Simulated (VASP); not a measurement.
# CF4 in VASP: further runs, part 2 of 3

VASP 6.6.1. Earlier steps stand in the parts before.

**3. Single point, LDA**

INCAR

```
ALGO = Normal ; EDIFF = 1E-6
ENCUT = 520 ; ISIF = 2
ISMEAR = -1 ; LASPH = True
LCHARG = True ; LELF = True
LREAL = Auto ; LVHAR = True
LWAVE = False ; NBANDS = 154
NELM = 60 ; PREC = Accurate
SIGMA = 0.02
```

KPOINTS

```
k-points
0
Gamma
  1 1 1
```

POSCAR

```
CF4
1.0
    9.2862710000      0.0000000000      0.0000000000
    0.0000000000      9.2862710000      0.0000000000
    0.0000000000      0.0000000000      9.2862710000
C F
8 32
Direct
    0.3721299971      0.9007921479      0.6034499747
    0.4751745884      0.5429628319      0.3427209910
    0.5621955250      0.1908085603      0.9311810952
    0.9127991203      0.9393221456      0.5344664182
    0.9589640449      0.6763102218      0.9808781157
    0.1655777653      0.3580016133      0.7315530637
    0.9654144274      0.4077632453      0.3165856349
    0.4914674577      0.6120756114      0.8863730124
    0.2843337223      0.9304272942      0.4902075332
    0.3378535905      0.7801839942      0.6567113969
    0.5108939853      0.9135098470      0.5704765670
    0.3504420666      1.0026198891      0.7015410168
    0.5553251677      0.6626018129      0.3664872584
    0.3951101578      0.5743747948      0.2288755088
    0.5620232276      0.4301942082      0.3183947572
    0.4051680163      0.5156967743      0.4663874229
    0.6512194184      0.2762680521      1.0095979323
    0.6290253644      0.0691450853      0.8926510975
    0.4506114456      0.1633378996      1.0133669371
    0.5242254937      0.2768495557      0.8240982844
    0.8904435376      0.9640145113      0.6796377146
    1.0279906757      1.0037075162      0.4989085501
    0.9142851851      0.7997612820      0.5290282827
    0.8084084559      0.9867362260      0.4566095476
    1.0106209478      0.7583668407      0.8718892653
    0.9833333531      0.7497519726      1.0990633377
    0.8156341765      0.6673507590      0.9645314034
    1.0115147404      0.5475179434      0.9773675569
    0.0752616416      0.2445761060      0.7195353226
    0.1010093287      0.4821741687      0.6920000504
    0.2064553145      0.3630628484      0.8718138853
    0.2844629454      0.3484391097      0.6607711535
    0.8899697198      0.5082126076      0.4034342741
    0.8794165064      0.3488913903      0.2276909644
    1.0666175906      0.4897229469      0.2638518734
    0.9948234334      0.3064739334      0.4087647238
    0.5548621185      0.5698412204      0.7601221201
    0.5422736425      0.7417078395      0.9165573566
    0.3494405882      0.6144554687      0.8668603361
    0.5224163714      0.5230301808      0.9925512620
```

Potentials or basis: VASP PAW LDA potentials, release 64 (C, F).

Run with:

```sh
cat potpaw_LDA.64/C/POTCAR potpaw_LDA.64/F/POTCAR > POTCAR
mpirun -np 1 vasp_gam > vasp.out
```

OUTCAR:

```text
EDIFF = 1E-6
   ENCUT = 520
   ISIF = 2
   ISMEAR = -1
   LASPH = True
   LREAL = Auto
   NELM = 60
   PREC = Accurate

 ion  position               nearest neighbor table
   1  0.372  0.901  0.603-  10 1.27  12 1.33  11 1.33   9 1.36
   2  0.475  0.543  0.343-  14 1.32  15 1.34  16 1.34  13 1.36
   3  0.562  0.191  0.931-  19 1.31  20 1.32  18 1.34  17 1.36
   4  0.913  0.939  0.534-  22 1.27  24 1.29  23 1.30  21 1.38
   5  0.959  0.676  0.981-  28 1.29  26 1.31  27 1.34  25 1.35
   6  0.166  0.358  0.732-  32 1.29  30 1.35  29 1.35  31 1.36
   7  0.965  0.408  0.317-  34 1.27  36 1.30  35 1.30  33 1.42
   8  0.491  0.612  0.886-  40 1.32  38 1.32  39 1.33  37 1.37
   9  0.284  0.930  0.490-   1 1.36
  10  0.338  0.780  0.657-   1 1.27
  11  0.511  0.914  0.570-   1 1.33
  12  0.350  0.003  0.702-   1 1.33
  13  0.555  0.663  0.366-   2 1.36
  14  0.395  0.574  0.229-   2 1.32
[... 24 lines left out ...]
  39  0.349  0.614  0.867-   8 1.33
  40  0.522  0.523  0.993-   8 1.32

  LATTYP: Found a simple cubic cell.
 ALAT       =     9.2862710000

  Lattice vectors:

 A1 = (   9.2862710000,   0.0000000000,   0.0000000000)
 A2 = (   0.0000000000,   9.2862710000,   0.0000000000)
 A3 = (   0.0000000000,   0.0000000000,   9.2862710000)

Analysis of symmetry for initial positions (statically):
=====================================================================
 Subroutine PRICEL returns:
 Original cell was already a primitive cell.

 Routine SETGRP: Setting up the symmetry group for a
 simple cubic supercell.

 Subroutine GETGRP returns: Found  1 space group operations
 (whereof  1 operations were pure point group operations)
 out of a pool of 48 trial point group operations.

The static configuration has the point symmetry C_1 .

Analysis of symmetry for dynamics (positions and initial velocities):
=====================================================================
 Subroutine PRICEL returns:
 Original cell was already a primitive cell.

[... 183 lines left out ...]
   LORBIT       =      0    0 simple, 1 ext, 2 COOP (PROOUT), +10 PAW based schemes
   GGA     = CA    functional components
   LHFCALC =     F    Hartree Fock is set to
   AEXX    =    0.0000 exact exchange contribution
   IVDW    =     0    specifies the selected vdW correction
   LEPSILON=     F    determine dielectric tensor
   LRPA    =     F    only Hartree local field effects (RPA)
 non-spin polarized calculation
  energy-cutoff  :      520.00
  volume of cell :      800.80
 maximum number of plane-waves:     10816
 NGX is ok and might be reduce to    70
   NGX = 35   NGY = 35   NGZ = 35

 number of electron     255.9999915 magnetization

 Free energy of the ion-electron system (eV)
  ---------------------------------------------------
  ext. energy  EPLUGINS =         0.00000000
  ---------------------------------------------------
  free energy    TOTEN  =      -225.46671160 eV

  energy without entropy =     -225.46671160  energy(sigma->0) =     -225.46671160

 E-fermi :  -5.8775     XC(G=0):  -6.4616

 val. band max:       -6.3729136105   @ k =   0.0000   0.0000   0.0000
 cond. band min:       1.8587368844   @ k =   0.0000   0.0000   0.0000
 fundamental gap:      8.2316504949
 Fermi energy:        -5.8775471265

 k-point     1 :       0.0000    0.0000    0.0000
  band No.  band energies     occupation
      1     -31.8501      2.00000
      2     -31.7668      2.00000
      3     -31.7413      2.00000
      4     -31.4970      2.00000
      5     -31.3240      2.00000
      6     -31.2767      2.00000
[... 132 lines left out ...]
    139       4.8161      0.00000
    140       4.8539      0.00000
 [bands above 140 left out]

------------------------ aborting loop because EDIFF is reached ----------------------------------------

  FORCE on cell =-STRESS in cart. coord.  units (eV):
  Direction    XX          YY          ZZ          XY          YZ          ZX
  --------------------------------------------------------------------------------------
  -------------------------------------------------------------------------------------
  Total        5.0290299     -1.4261770      0.7091513     -1.9553877      0.4345362      0.4909523
  in kB       10.0616855     -2.8533821      1.4188138     -3.9121852      0.8693858      0.9822586
  external PRESSURE =       2.8757057 kB  Pullay stress =       0.0000000 kB

 VOLUME and BASIS-vectors are now :
 -----------------------------------------------------------------------------
  energy-cutoff  :      520.00
  volume of cell :      800.80
      direct lattice vectors                 reciprocal lattice vectors
     9.286271000  0.000000000  0.000000000     0.107685852  0.000000000  0.000000000
     0.000000000  9.286271000  0.000000000     0.000000000  0.107685852  0.000000000
     0.000000000  0.000000000  9.286271000     0.000000000  0.000000000  0.107685852

 POSITION                                       TOTAL-FORCE (eV/Angst)
 -----------------------------------------------------------------------------------
      3.45570      8.36500      5.60380        -0.014504      3.102900     -0.841153
      4.41260      5.04210      3.18260         1.590109      0.793967      0.908857
      5.22070      1.77190      8.64720         1.086444      1.448461      1.047588
      8.47650      8.72280      4.96320        -1.438691     -0.504061      3.391057
      8.90520      6.28040      9.10870        -1.401743      2.078590     -1.465631
      1.53760      3.32450      6.79340        -0.804812      0.485484      1.902201
[... 32 lines left out ...]
      3.24500      5.70600      8.04990         0.246193      0.095996      0.190771
      4.85130      4.85700      9.21710         0.162548     -0.100884     -0.226405
 -----------------------------------------------------------------------------------
    total drift:                                0.011181     -0.001149      0.015805

  FREE ENERGIE OF THE ION-ELECTRON SYSTEM (eV)
  ---------------------------------------------------
  free  energy   TOTEN  =      -225.4667115954 eV

  energy  without entropy=     -225.4667115954  energy(sigma->0) =     -225.46671160
```

OSZICAR:

```text
N       E                     dE             d eps       ncg     rms          rms(c)
DAV:   1     0.259681935323E+04    0.25968E+04   -0.15868E+05   348   0.159E+03
DAV:   2    -0.114455314134E+02   -0.26083E+04   -0.25422E+04   376   0.404E+02
DAV:   3    -0.235282087156E+03   -0.22384E+03   -0.22294E+03   344   0.129E+02
[... 11 lines left out ...]
DAV:  15    -0.225466691741E+03   -0.26328E-04   -0.50400E-05   352   0.297E-02    0.110E-02
DAV:  16    -0.225466704963E+03   -0.13222E-04   -0.68052E-06   352   0.129E-02    0.677E-03
DAV:  17    -0.225466709341E+03   -0.43779E-05   -0.41468E-06   312   0.924E-03    0.259E-03
DAV:  18    -0.225466710995E+03   -0.16541E-05   -0.12749E-06   224   0.479E-03    0.154E-03
DAV:  19    -0.225466711595E+03   -0.60060E-06   -0.22169E-07   224   0.218E-03
   1 F= -.22546671E+03 E0= -.22546671E+03  d E =-.182488E-10
```

stdout:

```text
POSCAR found type information on POSCAR C F
 POSCAR found :  2 types and      40 ions
 scaLAPACK will be used
 LDA part: xc-table for (Slater(with rela. corr.)+CA(PZ))
 , standard interpolation
 POSCAR, INCAR and KPOINTS ok, starting setup
 FFT: planning ... GRIDC
 FFT: planning ... GRID_SOFT
 FFT: planning ... GRID
 WAVECAR not read
 entering main loop
```

Wall time 2.5 min (1 thread of Intel Xeon Platinum 8488C (Sapphire Rapids), shared host); peak memory 0.49 GiB.

What came out:

| Property | Result |
| --- | --- |
| Free energy | -225.4667 eV |
| Pressure | 0.3 GPa |
| Largest force | 5.188 eV/Å |
| Band gap on the k mesh | 8.23 eV |

Forces on the atoms (eV/Å):
```
C   -0.015  3.103 -0.841
C    1.590  0.794  0.909
C    1.086  1.448  1.048
C   -1.439 -0.504  3.391
C   -1.402  2.079 -1.466
C   -0.805  0.485  1.902
C   -2.326  2.823  3.680
C    0.482 -0.156 -1.282
F    1.077 -0.363  0.274
F   -0.198 -2.528  0.535
F   -0.109 -0.782 -0.727
F   -0.528  0.667  0.645
F   -0.083 -0.621 -0.005
F   -0.525 -0.810  0.671
F   -0.567  0.569 -0.341
F   -0.466  0.139 -1.119
F    0.466 -0.966  0.127
F   -0.578  0.941 -0.145
F   -0.591 -0.628 -0.045
F   -0.335 -0.966 -1.000
F   -0.228  0.743 -0.701
F    2.398  0.701 -0.828
F    0.796 -1.714 -0.990
F   -1.734  0.837 -0.845
F    0.045 -0.784  0.184
F    0.524 -0.399  0.954
F    0.014 -0.150 -0.031
F    0.822 -0.736  0.338
F    0.782  1.003 -0.558
F   -0.095 -0.984  0.398
F   -0.732  0.194 -0.265
F    0.826 -0.836 -1.507
F   -0.042 -0.648 -0.948
F   -1.044 -0.092 -2.654
F    1.143 -1.079 -0.795
F    2.270 -0.995  0.775
F   -0.573  0.041  1.181
F   -0.318  0.180  0.117
F    0.246  0.096  0.191
F    0.163 -0.101 -0.226
```

Levels at points of the mesh, in eV from the valence-band top:
| k point | band 124 | band 125 | band 126 | band 127 | band 128 | band 129 | band 130 | band 131 | band 132 | band 133 |
| --- | --- | --- | --- | --- | --- | --- | --- | --- | --- | --- |
| (0.00, 0.00, 0.00) | -0.35 | -0.34 | -0.20 | -0.09 | 0.00 | 8.23 | 9.91 | 10.03 | 10.11 | 10.13 |

Caveat: the k points lie up to 0.68 Å⁻¹ apart.

**4. Single point, LDA**

INCAR

```
SYSTEM = CF4
PREC = Accurate
ENCUT = 520
EDIFF = 1E-7
ISMEAR = -1
SIGMA = 0.02
LREAL = Auto
LASPH = .TRUE.
NELM = 60
ALGO = Normal
ISIF = 2
LWAVE = .FALSE.
LCHARG = .FALSE.
NBANDS = 154
```

KPOINTS

```
Automatic mesh
0
G
  1 1 1
  0 0 0
```

POSCAR

```
CF4
1.0
    9.2862710000      0.0000000000      0.0000000000
    0.0000000000      9.2862710000      0.0000000000
    0.0000000000      0.0000000000      9.2862710000
C F
8 32
Direct
    0.3861722321      0.9178818925      0.5871678740
    0.5072865093      0.5432212779      0.3429148256
    0.5596756761      0.1956005807      0.9358115868
    0.9014167258      0.9228785160      0.5481209842
    0.9616346540      0.6785393190      0.9742015929
    0.1831951706      0.3367444263      0.7466290829
    0.9712510005      0.4262744432      0.3072169658
    0.4949457107      0.6223596102      0.8762613109
    0.2936593171      0.9128637318      0.4903475249
    0.3886059323      0.7801839942      0.6469981331
    0.5175812767      0.9487231204      0.5401414626
    0.3445085762      1.0047520689      0.6849250900
    0.5944043632      0.6528024004      0.3550833268
    0.4039080918      0.5636708212      0.2487543170
    0.5894831198      0.4282127885      0.3030387547
    0.4423519408      0.5162998151      0.4675181243
    0.6304575863      0.2611812643      1.0374347249
    0.6383832649      0.0746478323      0.9161912247
    0.4426319241      0.1485634007      0.9916359322
    0.5511469566      0.2758050029      0.8215461298
    0.8143742521      0.9689895977      0.6525439544
    1.0229832836      0.9798874058      0.5377185309
    0.9216401287      0.7794624990      0.5626693427
    0.8320024259      0.9451371815      0.4231084792
    0.9902037104      0.7788271525      0.8750336922
    1.0328796134      0.7340621440      1.0869594480
    0.8248090111      0.6912785552      1.0076703555
    1.0014784191      0.5434474182      0.9590717307
    0.0748955097      0.2476989956      0.7232397159
    0.1516432161      0.4685842143      0.7167139533
    0.2145102162      0.3393181181      0.8855545999
    0.2998727907      0.2799078338      0.6797669377
    0.8902497030      0.5155998570      0.3699547429
    0.8971739033      0.3597891985      0.2098151131
    1.0873363485      0.4936857863      0.2626457918
    1.0204634347      0.3181255425      0.3964023880
    0.5259915417      0.5584480574      0.7588729642
    0.5702181209      0.7458214390      0.8819471239
    0.3610168172      0.6525654916      0.8912081071
    0.5365339866      0.5474210262      0.9877700102
```

Potentials or basis: VASP PAW LDA potentials, release 64 (C, F).

Run with:

```sh
cat potpaw_LDA.64/C/POTCAR potpaw_LDA.64/F/POTCAR > POTCAR
mpirun -np 1 vasp_gam > vasp.out
```

OUTCAR:

```text
SYSTEM = CF4
   PREC = Accurate
   ENCUT = 520
   EDIFF = 1E-7
   ISMEAR = -1
   LREAL = Auto
   LASPH = .TRUE.
   NELM = 60
   ISIF = 2

 ion  position               nearest neighbor table
   1  0.386  0.918  0.587-   9 1.24  12 1.27  11 1.33  10 1.39
   2  0.507  0.543  0.343-  13 1.30  14 1.31  16 1.33  15 1.36
   3  0.560  0.196  0.936-  19 1.28  20 1.30  17 1.30  18 1.35
   4  0.901  0.923  0.548-  22 1.25  21 1.33  24 1.34  23 1.35
   5  0.962  0.679  0.974-  27 1.31  28 1.32  25 1.34  26 1.34
   6  0.183  0.337  0.747-  30 1.29  29 1.32  31 1.32  32 1.36
   7  0.971  0.426  0.307-  33 1.26  34 1.29  35 1.31  36 1.38
   8  0.495  0.622  0.876-  37 1.27  39 1.28  40 1.31  38 1.34
   9  0.294  0.913  0.490-   1 1.24
  10  0.389  0.780  0.647-   1 1.39
  11  0.518  0.949  0.540-   1 1.33
  12  0.345  0.005  0.685-   1 1.27
  13  0.594  0.653  0.355-   2 1.30
  14  0.404  0.564  0.249-   2 1.31
[... 24 lines left out ...]
  39  0.361  0.653  0.891-   8 1.28
  40  0.537  0.547  0.988-   8 1.31

  LATTYP: Found a simple cubic cell.
 ALAT       =     9.2862710000

  Lattice vectors:

 A1 = (   9.2862710000,   0.0000000000,   0.0000000000)
[... 234 lines left out ...]
 Fermi energy:        -5.9672107217

 k-point     1 :       0.0000    0.0000    0.0000
  band No.  band energies     occupation
      1     -32.1731      2.00000
      2     -31.8771      2.00000
      3     -31.8694      2.00000
      4     -31.7422      2.00000
      5     -31.7254      2.00000
      6     -31.6909      2.00000
[... 132 lines left out ...]
    139       4.8920      0.00000
    140       4.9931      0.00000
 [bands above 140 left out]

------------------------ aborting loop because EDIFF is reached ----------------------------------------

  FORCE on cell =-STRESS in cart. coord.  units (eV):
  Direction    XX          YY          ZZ          XY          YZ          ZX
  --------------------------------------------------------------------------------------
  -------------------------------------------------------------------------------------
  Total       12.9999482      3.7319292     18.0550799      2.7133176      3.8972732      3.7181702
  in kB       26.0092689      7.4665489     36.1231769      5.4285915      7.7973562      7.4390210
  external PRESSURE =      23.1996649 kB  Pullay stress =       0.0000000 kB

 VOLUME and BASIS-vectors are now :
 -----------------------------------------------------------------------------
  energy-cutoff  :      520.00
  volume of cell :      800.80
      direct lattice vectors                 reciprocal lattice vectors
     9.286271000  0.000000000  0.000000000     0.107685852  0.000000000  0.000000000
     0.000000000  9.286271000  0.000000000     0.000000000  0.107685852  0.000000000
     0.000000000  0.000000000  9.286271000     0.000000000  0.000000000  0.107685852

 POSITION                                       TOTAL-FORCE (eV/Angst)
 -----------------------------------------------------------------------------------
      3.58610      8.52370      5.45260         2.258487     -2.944046      2.015651
      4.71080      5.04450      3.18440         0.271413     -1.630846      0.172175
      5.19730      1.81640      8.69020         2.565053     -2.039904      1.195675
      8.37080      8.57010      5.09000        -3.297124     -2.408643     -1.047085
      8.93000      6.30110      9.04670         0.454444      2.674241      2.220108
      1.70120      3.12710      6.93340         1.073362     -1.688988      1.045713
[... 32 lines left out ...]
      3.35250      6.05990      8.27600        -2.363522      0.123624     -0.212974
      4.98240      5.08350      9.17270         0.466027     -1.435661      1.126610
 -----------------------------------------------------------------------------------
    total drift:                                0.019241      0.004638      0.016218

  FREE ENERGIE OF THE ION-ELECTRON SYSTEM (eV)
  ---------------------------------------------------
  free  energy   TOTEN  =      -225.1439597280 eV

  energy  without entropy=     -225.1439597280  energy(sigma->0) =     -225.14395973
```

It took 2.6 min on 1 thread of Intel Xeon Platinum 8488C (Sapphire Rapids), shared host; peak memory 0.49 GiB.

Results:

```
Free energy            : -225.1440 eV
Pressure               : 2.3 GPa
Largest force          : 4.495 eV/Å
Band gap on the k mesh : 8.37 eV
```

Forces on the atoms (eV/Å):
```
C    2.258 -2.944  2.016
C    0.271 -1.631  0.172
C    2.565 -2.040  1.196
C   -3.297 -2.409 -1.047
C    0.454  2.674  2.220
C    1.073 -1.689  1.046
C    2.019 -2.488  0.803
C    1.671  2.090  1.490
F   -2.393  0.130 -3.803
F    0.476  0.857 -0.350
F   -0.117  0.089 -0.063
F   -0.149  1.861  2.042
F    0.121  0.865 -0.027
F   -0.019  0.347 -0.737
F   -0.752  0.554  0.235
F    0.342 -0.129  0.390
F    0.822  2.063  1.166
F    0.330 -0.264 -1.614
F   -3.094  0.136 -0.087
F   -0.555  0.029 -0.642
F    0.840  0.162  0.146
F    2.973  2.155  0.723
F   -0.317  0.149  0.276
F   -0.271 -0.049 -0.050
F    0.043 -1.455 -1.695
F    0.712 -0.637  1.029
F   -1.033 -0.922 -0.438
F   -0.158  0.355 -1.101
F   -0.464  0.102 -0.261
F   -0.182  1.147 -1.731
F    0.222 -0.548  1.138
F   -0.672  1.090 -0.302
F   -1.734  1.892  1.965
F   -0.426 -0.412 -1.930
F    0.511  0.217 -0.979
F   -0.373  0.792  0.197
F    0.071 -1.379 -2.071
F    0.129  0.552 -0.233
F   -2.364  0.124 -0.213
F    0.466 -1.436  1.127
```

Stress tensor (GPa, compression positive):
```
2.60 0.54 0.74
0.54 0.75 0.78
0.74 0.78 3.61
```

Caveat: the k points lie up to 0.68 Å⁻¹ apart.

(Continued in part 3 of 3.)
